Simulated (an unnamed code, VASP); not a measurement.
## One calculation of Si, two programs

```
Si
1.0
     3.83212    0.00000    0.00000
    -1.91606    3.31871    0.00000
     0.00000    0.00000    6.34124
Si
4
Direct
  0.33333 0.66667 0.06306
  0.66667 0.33333 0.56306
  0.33333 0.66667 0.43694
  0.66667 0.33333 0.93694
```

Alike in both runs: task single point; functional HSE06; k mesh 6 × 6 × 4; no spin polarisation.

```csv
,VASP,unnamed code
version,VASP 6.6.1,unnamed code
potentials or method,"VASP PAW PBE potentials, release 64 (Si)","plane waves, PAW"
plane-wave cutoff (eV),520,420
occupations,"gaussian, width 0.01 eV",fixed
valence electrons in the cell,16,16
```

The unnamed code gave:

* gap on the k mesh at the Fermi level (eV): 0.97
* pressure (GPa): -0.2
* traceless stress, the component that is largest in VASP (GPa): -0.26
* rms of the force components (eV/Å): 0.011

Which values does VASP return?

gap on the k mesh at the Fermi level (eV): 0.98; pressure (GPa): -0.5; traceless stress, the component that is largest in VASP (GPa): -0.27; rms of the force components (eV/Å): 0.012.

Atom by atom the forces differ by 0.001 eV/Å (rms over components). The unnamed code's warnings: stress exchange threshold loose, stress scf threshold loose.

Run times:

- unnamed code: 42 s of wall time on 4 threads of an Arm Neoverse V1, started by `dft run input.yaml --threads 4 --pin off --max-ram 4608MiB --backend cpu --events-out ev --progress --plain --runs-dir out`.

Each time is that of a single run on a shared host, so it is rough. A run may also have computed things that aren't shown. The unnamed code was a development build. These times show the scale of the cost.
